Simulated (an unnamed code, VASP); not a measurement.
## Two plane-wave programs on Sn

```
Sn
1.0
    -1.66407    1.90180    1.90180
     1.90180   -1.66407    1.90180
     1.90180    1.90180   -1.66407
Sn
1
Cartesian
  0.0000 0.0000 0.0000
```

Alike in both runs: task single point; functional r2SCAN; k mesh 20 × 20 × 20; occupations gaussian, width 0.15 eV; no spin polarisation.

|  | VASP | unnamed code |
| --- | --- | --- |
| version | VASP 6.6.1 | unnamed code |
| potentials or method | VASP PAW PBE potentials, release 64 (Sn_d) | scalar-relativistic, plane waves, PAW |
| plane-wave cutoff (eV) | 520 | 500 |
| valence electrons in the cell | 14 | 14 |

```tsv
	VASP	unnamed code	unnamed code less VASP
gap on the k mesh at the Fermi level (eV)	none	none	-
pressure (GPa)	0.8	0.8	+0.01
traceless stress, the component that is largest in VASP (GPa)	-0.48	-0.47	+0.005
```

VASP's potentials were made for PBE, not for r2SCAN. A gap of «none» marks a metal or a gap that the smearing closes.

How long it took:

- unnamed code: 35 s of wall time on 1 thread of an AMD EPYC (Zen 3), started by `dft run input.yaml --threads 1 --pin off --max-ram 2560MiB --backend cpu --events-out ev --progress --plain --runs-dir out`.

Each time is that of a single run on a shared host, so it is rough. A time includes anything else that the run computed. The unnamed code was a development build.
